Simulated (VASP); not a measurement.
# Pd (Fm-3m) in VASP: single point with PBEsol

Aim: the single point of Pd with PBEsol.

Program: VASP 6.6.1. These are calculated values, not measurements. Logs are shortened: lines on timing, memory, paths and dates and some standing lists are left out, and cuts for length are marked.

### Step 1. The cell of the first run

The structure is cubic, space group Fm-3m (No. 225). Conventional cell: a = 3.893 Å, b = 3.893 Å, c = 3.893 Å, α = 90.00°, β = 90.00°, γ = 90.00°. Within 3.6 Å of Pd (site symmetry m-3m) lie 12 Pd at 2.75 Å.

### Step 2. Single point, PBEsol, non-collinear spin, zero start, spin-orbit coupling

Input file INCAR:

```
SYSTEM = Pd
ALGO = Normal ; EDIFF = 1E-6
ENCUT = 500 ; GGA = PS
GGA_COMPAT = .False. ; ISIF = 2
ISMEAR = -1 ; LASPH = .True.
LCHARG = .True. ; LMAXMIX = 4
LORBIT = 11 ; LORBMOM = .True.
LREAL = .False. ; LSORBIT = .True.
LVHAR = .True. ; LWAVE = .False.
MAGMOM = 0 0 0 ; NBANDS = 21
NELM = 200 ; PREC = Accurate
SIGMA = 0.1
```

Input file KPOINTS:

```
k-points
0
Gamma
  15 15 15
  0 0 0
```

Input file POSCAR:

```
Pd
1.0
    0.0000000000      1.9465000000      1.9465000000
    1.9465000000      0.0000000000      1.9465000000
    1.9465000000      1.9465000000      0.0000000000
Pd
1
Direct
    0.0000000000      0.0000000000      0.0000000000
```

Potentials or basis: VASP PAW PBE potentials, release 64 (Pd).

On the command line:

```
cat potpaw_PBE.64/Pd/POTCAR > POTCAR
mpirun -np 1 vasp_ncl > vasp.out
```

OUTCAR:

```text
SYSTEM = Pd
   EDIFF = 1E-6
   ENCUT = 500
   GGA = PS
   ISIF = 2
   ISMEAR = -1
   LASPH = .True.
   LORBIT = 11
   LREAL = .False.
   LSORBIT = .True.
   NELM = 200
   PREC = Accurate

 ion  position               nearest neighbor table
   1  0.000  0.000  0.000-

  LATTYP: Found a face centered cubic cell.
 ALAT       =     3.8930000000

  Lattice vectors:

 A1 = (   0.0000000000,   1.9465000000,   1.9465000000)
 A2 = (   1.9465000000,   0.0000000000,   1.9465000000)
 A3 = (   1.9465000000,   1.9465000000,   0.0000000000)

Analysis of symmetry for initial positions (statically):
=====================================================================
 Subroutine PRICEL returns:
 Original cell was already a primitive cell.

 Routine SETGRP: Setting up the symmetry group for a
 face centered cubic supercell.

 Subroutine GETGRP returns: Found 48 space group operations
 (whereof 48 operations were pure point group operations)
 out of a pool of 48 trial point group operations.

The static configuration has the point symmetry O_h .

Analysis of symmetry for dynamics (positions and initial velocities):
=====================================================================
 Subroutine PRICEL returns:
 Original cell was already a primitive cell.

 Routine SETGRP: Setting up the symmetry group for a
 face centered cubic supercell.

 Subroutine GETGRP returns: Found 48 space group operations
 (whereof 48 operations were pure point group operations)
 out of a pool of 48 trial point group operations.

The dynamic configuration has the point symmetry O_h .

Analysis of structural, dynamic, and magnetic symmetry:
=====================================================================
 Subroutine PRICEL returns:
 Original cell was already a primitive cell.

 Routine SETGRP: Setting up the symmetry group for a
 face centered cubic supercell.

 Subroutine GETGRP returns: Found 48 space group operations
 (whereof 48 operations were pure point group operations)
 out of a pool of 48 trial point group operations.

The overall configuration has the point symmetry O_h .

 Subroutine INISYM returns: Found 48 space group operations
 (whereof 48 operations are pure point group operations),
 and found     1 'primitive' translations

[... 145 lines left out ...]
 cond. band min:       9.6731250032   @ k =   0.4667   0.2000   0.0000
 fundamental gap:      0.0211616790
 Fermi energy:         9.6547193608

 k-point     1 :       0.0000    0.0000    0.0000
  band No.  band energies     occupation
      1       2.3803      1.00000
      2       2.3803      1.00000
      3       6.6380      1.00000
      4       6.6380      1.00000
      5       6.6380      1.00000
      6       6.6380      1.00000
[... 565 lines left out ...]
     20      31.0151      0.00000
     21      35.6219      0.00000

 [... further k-points ...]

------------------------ aborting loop because EDIFF is reached ----------------------------------------

  FORCE on cell =-STRESS in cart. coord.  units (eV):
  Direction    XX          YY          ZZ          XY          YZ          ZX
  --------------------------------------------------------------------------------------
  -------------------------------------------------------------------------------------
  Total       -0.2311982     -0.2311982     -0.2311982      0.0000000      0.0000000      0.0000000
  in kB      -25.1131810    -25.1131810    -25.1131810      0.0000000      0.0000000      0.0000000
  external PRESSURE =     -25.1131810 kB  Pullay stress =       0.0000000 kB

 VOLUME and BASIS-vectors are now :
 -----------------------------------------------------------------------------
  energy-cutoff  :      500.00
  volume of cell :       14.75
      direct lattice vectors                 reciprocal lattice vectors
     0.000000000  1.946500000  1.946500000    -0.256871307  0.256871307  0.256871307
     1.946500000  0.000000000  1.946500000     0.256871307 -0.256871307  0.256871307
     1.946500000  1.946500000  0.000000000     0.256871307  0.256871307 -0.256871307

 POSITION                                       TOTAL-FORCE (eV/Angst)
 -----------------------------------------------------------------------------------
      0.00000      0.00000      0.00000        -0.000000      0.000000     -0.000000
 -----------------------------------------------------------------------------------
    total drift:                                0.000000     -0.000000      0.000000

  FREE ENERGIE OF THE ION-ELECTRON SYSTEM (eV)
  ---------------------------------------------------
  free  energy   TOTEN  =        -6.0396228248 eV

  energy  without entropy=       -5.9801066193  energy(sigma->0) =       -6.00986472

 orbital moment (x)

 # of ion     p       d       tot
 ----------------------------------------
  1         0.000   0.000   0.000
 ----------------------------------------
            0.000   0.000   0.000

 orbital moment (y)

 # of ion     p       d       tot
 ----------------------------------------
  1         0.000  -0.000  -0.000
 ----------------------------------------
            0.000  -0.000  -0.000

 orbital moment (z)

 # of ion     p       d       tot
 ----------------------------------------
  1         0.000   0.000   0.000
 ----------------------------------------
            0.000   0.000   0.000

 Spin-Orbit-Coupling matrix elements

 Ion:    1  E_soc:     -0.0843089
 l=   1
     0.0000000    -0.0025555    -0.0025555
    -0.0025555     0.0000000    -0.0025555
    -0.0025555    -0.0025555     0.0000000
 l=   2
     0.0000000    -0.0022410     0.0000000    -0.0022410    -0.0092550
    -0.0022410     0.0000000    -0.0069413    -0.0022410    -0.0023138
     0.0000000    -0.0069413     0.0000000    -0.0069413     0.0000000
    -0.0022410    -0.0022410    -0.0069413     0.0000000    -0.0023138
    -0.0092550    -0.0023138     0.0000000    -0.0023138     0.0000000
 l=   3
     0.0000000     0.0000000     0.0000000     0.0000000     0.0000000     0.0000000     0.0000000
     0.0000000     0.0000000     0.0000000     0.0000000     0.0000000     0.0000000     0.0000000
     0.0000000     0.0000000     0.0000000     0.0000000     0.0000000     0.0000000     0.0000000
     0.0000000     0.0000000     0.0000000     0.0000000     0.0000000     0.0000000     0.0000000
     0.0000000     0.0000000     0.0000000     0.0000000     0.0000000     0.0000000     0.0000000
     0.0000000     0.0000000     0.0000000     0.0000000     0.0000000     0.0000000     0.0000000
     0.0000000     0.0000000     0.0000000     0.0000000     0.0000000     0.0000000     0.0000000

 total charge

# of ion       s       p       d       tot
------------------------------------------
    1        0.484   0.487   8.454   9.424

 magnetization (x)

# of ion       s       p       d       tot
------------------------------------------
    1       -0.000  -0.000  -0.000  -0.000

 magnetization (y)

# of ion       s       p       d       tot
------------------------------------------
    1        0.000   0.000  -0.000   0.000

 magnetization (z)

# of ion       s       p       d       tot
------------------------------------------
    1        0.000   0.000  -0.000   0.000
```

stdout:

```text
POSCAR found type information on POSCAR Pd
 POSCAR found :  1 types and       1 ions
 scaLAPACK will be used
 -----------------------------------------------------------------------------
|                                                                             |
|                                                                             |
|     You enforced a specific xc type in the INCAR file but a different       |
|     I HOPE YOU KNOW WHAT YOU ARE DOING!                                     |
|                                                                             |
 -----------------------------------------------------------------------------

 LDA part: xc-table for (Slater+PW92), standard interpolation
 POSCAR, INCAR and KPOINTS ok, starting setup
 FFT: planning ... GRIDC
 FFT: planning ... GRID_SOFT
 FFT: planning ... GRID
 WAVECAR not read
 entering main loop
```

Run time: 70 s. Hardware: 1 thread of Intel Xeon 8481C, shared host; peak memory 0.19 GiB.

What came out:

| Item | Value |
| --- | --- |
| Free energy | -6.0396 eV |
| Pressure | -2.5 GPa |
| Net moment | 0.00 μB per cell |
| Valence electrons inside the program's atomic spheres | Pd 9.42 |

Moments on the atoms (μB; x, y, z):
```
Pd  0.00 0.00 0.00
```

Caveat: the PAW data sets were made with another functional, which shifts forces and pressure a little.
